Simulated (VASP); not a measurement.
A run of VASP 6.6.1 is set up as follows.

Contents of INCAR:

```
PREC = Accurate ; ENCUT = 500
EDIFF = 1E-6 ; ISMEAR = -1
SIGMA = 0.15 ; LREAL = F
LASPH = T ; NELM = 120
ALGO = Normal ; ISIF = 2
LWAVE = F ; LCHARG = F
GGA = RP ; NBANDS = 13
GGA_COMPAT = F
```

KPOINTS

```
regular mesh
0
Gamma
  16 16 16
```

Contents of POSCAR:

```
W
1.0
   -1.5983545928      1.5983545928      1.5983545928
    1.5983545928     -1.5983545928      1.5983545928
    1.5983545928      1.5983545928     -1.5983545928
W
1
Direct
    0.0000000000      0.0000000000      0.0000000000
```

Potentials or basis: VASP PAW PBE potentials, release 64 (W_sv).

Run with:

```sh
$ cat potpaw_PBE.64/W_sv/POTCAR > POTCAR
$ mpirun -np 1 vasp_std > vasp.out
```

Q: What does it give for the pressure?

A: 0.4 GPa.

Q: Predict the band gap on the k mesh.

A: Zero (bands 7 and 8 overlap by 6.13 eV).

Caveat: the PAW data sets were made with another functional, which shifts forces and pressure a little; spin-orbit coupling is left out, which moves the levels of the heavy elements.

Time and hardware: the RPBE single point behind this took 17 s of wall time on one MPI rank of Intel Xeon 8481C. The host was shared, so the time is rough.
